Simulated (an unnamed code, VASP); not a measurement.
# ZnS in VASP and in the unnamed code

```xyz
8
Lattice="-2.7046 -2.7046 0.0000 2.7046 -2.7046 0.0000 0.0000 0.0000 15.3186" Properties=species:S:1:pos:R:3 pbc="T T T"
Zn    0.0000    0.0000   10.1424
Zn    0.0000   -2.7046    2.0285
Zn    0.0000    0.0000    4.7331
Zn    0.0000   -2.7046    7.4378
S    -1.3523   -1.3523    3.3808
S     1.3523   -1.3523    6.0855
S    -1.3523   -1.3523    8.7901
S     1.3523   -1.3523    0.6762
```

Alike in both runs: task single point; functional PBE; k mesh 7 × 7 × 3; occupations gaussian, width 0.05 eV; no spin polarisation.

|  | VASP | unnamed code |
| --- | --- | --- |
| version | VASP 6.6.1 | unnamed code |
| potentials or method | VASP PAW PBE potentials, release 64 (Zn, S) | scalar-relativistic, plane waves, PAW |
| plane-wave cutoff (eV) | 520 | 420 |
| valence electrons in the cell | 72 | 72 |

|  | VASP | unnamed code | unnamed code less VASP |
| --- | --- | --- | --- |
| gap on the k mesh at the Fermi level (eV) | 0.05 | 0.05 | -0.001 |
| least direct gap on the mesh (eV) | 0.11 | 0.11 | -0.001 |
| pressure (GPa) | 0.3 | 0.2 | -0.10 |
| traceless stress, the component that is largest in VASP (GPa) | 0.37 | 0.37 | -0.005 |
| rms of the force components (eV/Å) | 0.292 | 0.291 | -0.0008 |

Atom by atom the forces differ by 0.006 eV/Å (rms over components). The functional is the same, so the differences come from potentials, cutoffs and numerics.

How long it took:

- unnamed code: 19 s of wall time on 2 threads of an Arm Neoverse V2, started by `dft run input.yaml --threads 2 --pin off --max-ram 5120MiB --backend cpu --events-out ev --progress --plain --runs-dir out`.

Each time is that of a single run on a shared host, so it is rough. A time includes anything else that the run computed. The unnamed code was a development build. These times show the scale of the cost.
